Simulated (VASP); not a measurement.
# Al16CN15 (a cell with a defect) in VASP: single point with r2SCANh

Aim: the single point of Al16CN15 (a cell with a defect) with r2SCANh.

All numbers are computed with VASP 6.6.1; they aren't measurements. Logs are shortened: lines on timing, memory, paths and dates and some standing lists are left out, and cuts for length are marked.

### 1 The cell of the first run

The cell holds a defect, 32 atoms: a = 6.260 Å, b = 6.260 Å, c = 10.035 Å, α = 90.00°, β = 90.00°, γ = 120.00°.

### 2 Single point, r2SCANh, collinear spin

File POSCAR:

```
Al16CN15
1.0
    6.2595139128      0.0000000578      0.0000000000
   -3.1297570064      5.4208980350      0.0000000000
    0.0000000000      0.0000000000     10.0348065929
Al N C
16 15 1
Direct
    0.3345408092      0.1648601086      0.2495272283
    0.1640305574      0.3357429057      0.4996243364
    0.3319221345      0.1690637118      0.7499158716
    0.1669487922      0.3329401524      1.0010844906
    0.3376475321      0.6651160843      0.2513732169
    0.1725849187      0.8432533461      0.4985758437
    0.3310524572      0.6670386019      0.7512554640
    0.1683708445      0.8331922514      0.9985269302
    0.8349786682      0.1623879604      0.2512711989
    0.6563521502      0.3267702346      0.4978680710
    0.8337313264      0.1692434142      0.7509872785
    0.6665159679      0.3315748743      0.9986112173
    0.8410045748      0.6580127678      0.2449802874
    0.6607218344      0.8383432508      0.5063796075
    0.8326155238      0.6689686298      0.7479239016
    0.6678438642      0.8313633856      0.9991984761
    0.3287584272      0.1707001196      0.4383930483
    0.1694547918      0.3306144735      0.1905557122
    0.3320940387      0.1680510159      0.9392789837
    0.1666314002      0.3339461925      0.6899591821
    0.3306226050      0.6709789172      0.4406464599
    0.1748609192      0.8313318383      0.1873544466
    0.3325778632      0.6662514915      0.9406169390
    0.1685390609      0.8350789709      0.6900572974
    0.8287101030      0.1687048595      0.4405745370
    0.6679654768      0.3244791839      0.1872837268
    0.8328950134      0.1670621116      0.9406801704
    0.6667582792      0.3332493436      0.6898080488
    0.6729482195      0.8277058670      0.1908746686
    0.8332628223      0.6665996528      0.9389882430
    0.6647260653      0.8356878281      0.6949134944
    0.8283329586      0.6716864544      0.4429116220
```

File INCAR.step1:

```
  PREC = Accurate
  ENCUT = 580
  EDIFF = 1E-5
  ISMEAR = -1
  SIGMA = 0.01
  LREAL = Auto
  LASPH = True
  NELM = 200
  ALGO = Normal
  ISIF = 2
  LWAVE = True
  LCHARG = False
  ISPIN = 2
  MAGMOM = 0 0 0 0 0 0.01 0 0 0 0.01 0 0 0.02 0 0 0 0 0 0 0 0.02 0.01 0 0.04 0.02 0.01 0.01 0.05 0.07 0 0 0.44
  LORBIT = 11
  NUPDOWN = 1.0
  NBANDS = 90
  GGA = PE
  GGA_COMPAT = False
  ISYM = -1
```

File INCAR.step2:

```
  PREC = Accurate
  ENCUT = 580
  EDIFF = 1E-6
  ISMEAR = -1
  SIGMA = 0.01
  LREAL = Auto
  LASPH = True
  NELM = 200
  ALGO = Normal
  ISIF = 2
  LWAVE = False
  LCHARG = False
  ISPIN = 2
  MAGMOM = 0 0 0 0 0 0.01 0 0 0 0.01 0 0 0.02 0 0 0 0 0 0 0 0.02 0.01 0 0.04 0.02 0.01 0.01 0.05 0.07 0 0 0.44
  LORBIT = 11
  NUPDOWN = 1.0
  METAGGA = R2SCAN
  LHFCALC = True
  AEXX = 0.1
  LMIXTAU = True
  PRECFOCK = Fast
  NBANDS = 90
  ISTART = 1
  GGA_COMPAT = False
  ISYM = -1
```

File KPOINTS:

```
explicit points
1
Reciprocal
  0.25000000   0.25000000   0.25000000 1
```

Potentials or basis: VASP PAW PBE potentials, release 64 (Al, N, C).

Launch:

```bash
$ cat potpaw_PBE.64/Al/POTCAR potpaw_PBE.64/N/POTCAR potpaw_PBE.64/C/POTCAR > POTCAR
$ cp INCAR.step1 INCAR
$ mpirun -np 1 vasp_std > vasp.out
$ cp INCAR.step2 INCAR
$ mpirun -np 1 vasp_std > vasp.out
```

OUTCAR:

```text
PREC = Accurate
   ENCUT = 580
   EDIFF = 1E-6
   ISMEAR = -1
   LREAL = Auto
   LASPH = True
   NELM = 200
   ISIF = 2
   ISPIN = 2
   LORBIT = 11
   NUPDOWN = 1.0
   METAGGA = R2SCAN
   LHFCALC = True
   AEXX = 0.1
   PRECFOCK = Fast
   ISTART = 1
   ISYM = -1

 ion  position               nearest neighbor table
   1  0.335  0.165  0.250-  18 1.89  17 1.90  26 1.91  22 1.91  10 3.04   6 3.05   4 3.09   8 3.09
                            12 3.09   2 3.12   9 3.12   5 3.12  13 3.13  13 3.13   5 3.14   9 3.14
   2  0.164  0.336  0.500-  17 1.89  20 1.91  21 1.91  25 1.91   9 3.07   5 3.07  11 3.09   3 3.10
                             7 3.10   6 3.11  10 3.11   1 3.12  14 3.13  14 3.13  10 3.15   6 3.15
   3  0.332  0.169  0.750-  20 1.89  19 1.90  24 1.91  28 1.91   6 3.08  10 3.08  12 3.09   4 3.09
                             8 3.09   2 3.10  11 3.12   7 3.12  15 3.13  15 3.13   7 3.14  11 3.14
   4  0.167  0.333  0.001-  19 1.89  18 1.90  23 1.91  27 1.91   1 3.09   3 3.09   9 3.09   5 3.09
                            11 3.09   7 3.09   8 3.13  16 3.13  12 3.13  12 3.13  16 3.13   8 3.13
   5  0.338  0.665  0.251-  22 1.90  21 1.90  18 1.91  29 1.92   2 3.07  13 3.09   4 3.09  16 3.10
                             6 3.10  14 3.10   9 3.11   1 3.12   8 3.13   1 3.14   9 3.15  13 3.17
   6  0.173  0.843  0.499-  17 1.88  21 1.88  24 1.92  32 1.95  10 3.03   1 3.05  14 3.07   3 3.08
                             5 3.10  15 3.11   2 3.11  13 3.12   7 3.12   2 3.15  14 3.19  10 3.23
   7  0.331  0.667  0.751-  24 1.89  31 1.90  23 1.90  20 1.91  14 3.04   8 3.06  16 3.09   4 3.09
                             2 3.10  11 3.11   6 3.12   3 3.12  15 3.13  15 3.13   3 3.14  11 3.15
   8  0.168  0.833  0.999-  23 1.89  22 1.90  19 1.91  30 1.91  13 3.04   7 3.06   3 3.09   1 3.09
                            15 3.10  12 3.12   4 3.13  16 3.13   5 3.13  16 3.13   4 3.13  12 3.14
   9  0.835  0.162  0.251-  26 1.90  25 1.90  18 1.91  29 1.91   2 3.07  13 3.08   4 3.09  10 3.10
[... 17 lines left out ...]
  19  0.332  0.168  0.939-   4 1.89   3 1.90  12 1.91   8 1.91
  20  0.167  0.334  0.690-   3 1.89  11 1.91   7 1.91   2 1.91
  21  0.331  0.671  0.441-   6 1.88   5 1.90  14 1.91   2 1.91
  22  0.175  0.831  0.187-   8 1.90   5 1.90  13 1.90   1 1.91
[... 8 lines left out ...]
  31  0.665  0.836  0.695-  15 1.89  14 1.89  11 1.89   7 1.90
  32  0.828  0.672  0.443-  14 1.92   6 1.95  10 1.95  13 1.99

IMPORTANT INFORMATION: All symmetrisations will be switched off!
NOSYMM: (Re-)initialisation of all symmetry stuff for point group C_1.

----------------------------------------------------------------------------------------

                                     Primitive cell

  volume of cell :     340.5029

  direct lattice vectors                    reciprocal lattice vectors
     6.259513913  0.000000058  0.000000000     0.159756813  0.092235641  0.000000000
    -3.129757006  5.420898035  0.000000000    -0.000000002  0.184471279  0.000000000
     0.000000000  0.000000000 10.034806593     0.000000000  0.000000000  0.099653141

  length of vectors
     6.259513913  6.259513913 10.034806593     0.184471279  0.184471279  0.099653141

  position of ions in fractional coordinates (direct lattice)
     0.334540809  0.164860109  0.249527228
     0.164030557  0.335742906  0.499624336
     0.331922134  0.169063712  0.749915872
     0.166948792  0.332940152  0.001084491
     0.337647532  0.665116084  0.251373217
     0.172584919  0.843253346  0.498575844
[... 24 lines left out ...]
     0.664726065  0.835687828  0.694913494
     0.828332959  0.671686454  0.442911622

  ion indices of the primitive-cell ions
   primitive index   ion index
                 1           1
                 2           2
                 3           3
                 4           4
                 5           5
                 6           6
[... 24 lines left out ...]
                31          31
                32          32

----------------------------------------------------------------------------------------

 KPOINTS: explicit points

Read explicit list of k-points.

 Found      1 k-points:

 Following reciprocal coordinates:
            Coordinates               Weight
  0.250000  0.250000  0.250000      1.000000
   k-points           NKPTS =      1   k-points in BZ     NKDIM =      1   number of bands    NBANDS=     90
   number of dos      NEDOS =    301   number of ions     NIONS =     32
   total plane-waves  NPLWV = 200000
   dimension x,y,z NGX =    50 NGY =   50 NGZ =   80
   dimension x,y,z NGXF=   100 NGYF=  100 NGZF=  160
   ions per type =              16  15   1
   NGX,Y,Z   is equivalent  to a cutoff of  13.28, 13.28, 13.25 a.u.
   NGXF,Y,Z  is equivalent  to a cutoff of  26.56, 26.56, 26.51 a.u.
 SYSTEM =  unknown system
   PREC   = accura    normal or accurate (medium, high low for compatibility)
   ISTART =      1    job   : 0-new  1-cont  2-samecut
   ICHARG =      0    charge: 1-file 2-atom 10-const
   ISPIN  =      2    spin polarized calculation?
   LNONCOLLINEAR =      F non collinear calculations
   LSORBIT =      F    spin-orbit coupling
   LASPH  =      T    aspherical Exc in radial PAW
   ENCUT  =  580.0 eV  42.63 Ry    6.53 a.u.  12.29 12.29 19.71*2*pi/ulx,y,z
   NELM   =    200;   NELMIN=  2; NELMDL=  0     # of ELM steps
   EDIFF  = 0.1E-05   stopping-criterion for ELM
   LREAL  =      T    real-space projection
   EDIFFG = 0.1E-04   stopping-criterion for IOM
   NSW    =      0    number of steps for IOM
   IBRION =     -1    ionic relax: 0-MD 1-quasi-New 2-CG
   NFREE  =      0    steps in history (QN), initial steepest desc. (CG)
   ISIF   =      2    stress and relaxation
   ISYM   =     -1    0-nonsym 1-usesym 2-fastsym
   POTIM  = 0.5000    time-step for ionic-motion
   TEBEG  =    0.0;   TEEND  =   0.0 temperature during run
   PSTRESS=    0.0 pullay stress
   NELECT =     127.0000    total number of electrons
   NUPDOWN=       1.0000    fix difference up-down
   EMIN   =  10.00;   EMAX   =-10.00  energy-range for DOS
   EFERMI =   0.00;   METHOD = LEGACY
   ISMEAR =    -1;   SIGMA  =   0.01  broadening in eV -4-tet -1-fermi 0-gaus
   EFERMI_NEDOS =   21; number of points for ismear=-14 and -15
   IALGO  =     38    algorithm
   IMIX   =      1    mixing-type and parameters
     AMIX     =   0.40;   BMIX     =  1.00
     AMIX_MAG =   1.60;   BMIX_MAG =  1.00
  volume/ion in A,a.u.               =      10.64        71.81
  Fermi-wavevector in a.u.,A,eV,Ry     =   1.178426  2.226903 18.894257  1.388689
  Thomas-Fermi vector in A             =   2.314755
   LORBIT       =     11    0 simple, 1 ext, 2 COOP (PROOUT), +10 PAW based schemes
   METAGGA = R2SCAN    functional components
   LHFCALC =     T    Hartree Fock is set to
   PRECFOCK=fast      Normal, Fast or Accurate (Low or Medium for compatibility)
   ENCUT4O =  -1.0   cutoff for four orbital integrals eV
   NKREDX  =     1    reduce k-point grid by
   NKREDY  =     1    reduce k-point grid by
   NKREDZ  =     1    reduce k-point grid by
   AEXX    =    0.1000 exact exchange contribution
   HFSCREEN=    0.0000 screening length (either q_TF or 0.3 A-1)
   HFSCREENC=   0.0000 screening length for correlation (either q_TF or 0.3 A-1)
   ENCUTFOCK=  -1.0 apply spherical cutoff to Coloumb kernel
   IVDW    =     0    specifies the selected vdW correction
   LEPSILON=     F    determine dielectric tensor
   LRPA    =     F    only Hartree local field effects (RPA)
 spin polarized calculation
  energy-cutoff  :      580.00
  volume of cell :      340.50
 maximum number of plane-waves:     10794
 NGX is ok and might be reduce to    50

 number of electron     126.9999993 magnetization       1.0000000

 Free energy of the ion-electron system (eV)
  ---------------------------------------------------
  ext. energy  EPLUGINS =         0.00000000
  ---------------------------------------------------
  free energy    TOTEN  =      -321.96996245 eV

  energy without entropy =     -321.96996245  energy(sigma->0) =     -321.96996245

 E-fermi :   5.6242     XC(G=0): -10.3385

 val. band max:        5.3535261314   @ k =   0.2500   0.2500   0.2500
 cond. band min:       7.3088328709   @ k =   0.2500   0.2500   0.2500
 fundamental gap:      1.9553067395
 Fermi energy:         5.4286520950

 spin component 1

 k-point     1 :       0.2500    0.2500    0.2500
  band No.  band energies     occupation
      1     -10.5538      1.00000
      2     -10.1467      1.00000
      3      -9.9587      1.00000
      4      -9.8695      1.00000
      5      -9.6178      1.00000
      6      -9.5636      1.00000
[... 67 lines left out ...]
     74      13.5065      0.00000
     75      13.8309      0.00000
 Fermi energy:         5.6242442986

 spin component 2

 k-point     1 :       0.2500    0.2500    0.2500
  band No.  band energies     occupation
      1     -10.5279      1.00000
      2     -10.1193      1.00000
      3      -9.9299      1.00000
      4      -9.8402      1.00000
      5      -9.5850      1.00000
      6      -9.5262      1.00000
[... 67 lines left out ...]
     74      13.5575      0.00000
     75      13.8878      0.00000
 [bands above 75 left out]

------------------------ aborting loop because EDIFF is reached ----------------------------------------

  FORCE on cell =-STRESS in cart. coord.  units (eV):
  Direction    XX          YY          ZZ          XY          YZ          ZX
  --------------------------------------------------------------------------------------
  -------------------------------------------------------------------------------------
  Total       -6.7087870    -15.8855021     -4.5598802     -7.9669890      2.1372875     -2.6456107
  in kB      -31.5670305    -74.7464674    -21.4557233    -37.4872809     10.0566347    -12.4484609
  external PRESSURE =     -42.5897404 kB  Pullay stress =       0.0000000 kB

 VOLUME and BASIS-vectors are now :
 -----------------------------------------------------------------------------
  energy-cutoff  :      580.00
  volume of cell :      340.50
      direct lattice vectors                 reciprocal lattice vectors
     6.259513913  0.000000058  0.000000000     0.159756813  0.092235641  0.000000000
    -3.129757006  5.420898035  0.000000000    -0.000000002  0.184471279  0.000000000
     0.000000000  0.000000000 10.034806593     0.000000000  0.000000000  0.099653141

 POSITION                                       TOTAL-FORCE (eV/Angst)
 -----------------------------------------------------------------------------------
      1.57809      0.89369      2.50396        -0.016185      0.005665     -0.040681
     -0.02404      1.82003      5.01363         0.016109     -0.002868      0.043675
      1.54854      0.91648      7.52526         0.027270      0.006407      0.039939
      0.00300      1.80483      0.01088        -0.007370     -0.018884     -0.011509
      0.03186      3.60553      2.52248        -0.003829      0.016545     -0.040879
     -1.55888      4.57119      5.00311         0.174832      0.143256      0.067731
[... 24 lines left out ...]
      1.54536      4.53018      6.97332         0.012308     -0.010943     -0.104651
      3.08275      3.64114      4.44453        -0.011143      0.003970      0.003491
 -----------------------------------------------------------------------------------
    total drift:                               -0.002062      0.002775     -0.075933

  FREE ENERGIE OF THE ION-ELECTRON SYSTEM (eV)
  ---------------------------------------------------
  free  energy   TOTEN  =      -321.9699624477 eV

  energy  without entropy=     -321.9699624477  energy(sigma->0) =     -321.96996245

 total charge

# of ion       s       p       d       tot
------------------------------------------
    1        0.391   0.442   0.000   0.834
    2        0.391   0.438   0.000   0.829
    3        0.393   0.444   0.000   0.838
    4        0.392   0.443   0.000   0.836
    5        0.391   0.440   0.000   0.831
    6        0.409   0.459   0.000   0.868
[... 24 lines left out ...]
   31        1.236   2.653   0.000   3.889
   32        0.896   1.597   0.000   2.493
--------------------------------------------------
tot         25.762  48.320   0.000  74.082

 magnetization (x)

# of ion       s       p       d       tot
------------------------------------------
    1       -0.000  -0.000   0.000  -0.000
    2        0.000  -0.000   0.000  -0.000
    3       -0.001   0.001   0.000   0.000
    4       -0.000  -0.000   0.000  -0.000
    5       -0.000  -0.000   0.000  -0.001
    6        0.001   0.008   0.000   0.009
[... 24 lines left out ...]
   31       -0.000   0.002   0.000   0.001
   32        0.018   0.323   0.000   0.341
--------------------------------------------------
tot          0.031   0.561   0.000   0.592
```

It took 13 min on 1 thread of Intel Xeon Platinum 8488C (Sapphire Rapids), shared host; peak memory 0.74 GiB.

What came out:

| Item | Value |
| --- | --- |
| Free energy | -321.9700 eV |
| Pressure | -4.3 GPa |
| Largest force | 0.244 eV/Å |
| Net moment | 1.00 μB per cell |
| Site moments | Al -0.00, +0.00, +0.01, +0.03 (each value once); N -0.00, +0.00, +0.02, +0.01, +0.04, +0.05, +0.06 (each value once); C +0.34 μB |
| Valence electrons inside the program's atomic spheres | Al 0.83, 0.84, 0.87 (each value once); N 3.90, 3.88, 3.87, 3.86, 3.85, 3.89 (each value once); C 2.49 |

Forces in eV/Å, atoms in the order of the input:
```
Al  -0.016  0.006 -0.041
Al   0.016 -0.003  0.044
Al   0.027  0.006  0.040
Al  -0.007 -0.019 -0.012
Al  -0.004  0.017 -0.041
Al   0.175  0.143  0.068
Al   0.011  0.017  0.049
Al   0.025 -0.003  0.021
Al  -0.014 -0.007 -0.048
Al  -0.038 -0.204  0.111
Al  -0.037  0.000  0.071
Al   0.031 -0.029  0.001
Al   0.022  0.002 -0.243
Al  -0.143  0.089  0.160
Al  -0.014 -0.016  0.104
Al   0.001  0.028  0.029
N    0.032 -0.020 -0.012
N    0.008 -0.005  0.021
N   -0.004 -0.007 -0.012
N    0.006 -0.002 -0.046
N   -0.003  0.011  0.000
N   -0.039 -0.022  0.032
N   -0.022  0.013 -0.032
N   -0.024 -0.021 -0.099
N   -0.013 -0.004 -0.008
N    0.003  0.047  0.047
N    0.002  0.005 -0.037
N   -0.007  0.011 -0.110
N    0.030 -0.037  0.051
N   -0.004  0.010 -0.007
N    0.012 -0.011 -0.105
C   -0.011  0.004  0.003
```

Stress tensor (GPa, compression positive):
```
-3.16 -3.75 -1.24
-3.75 -7.47  1.01
-1.24  1.01 -2.15
```

Caveat: the PAW data sets were made with another functional, which shifts forces and pressure a little; the total moment is fixed, so each spin has its own Fermi level and the state may be an excited one.
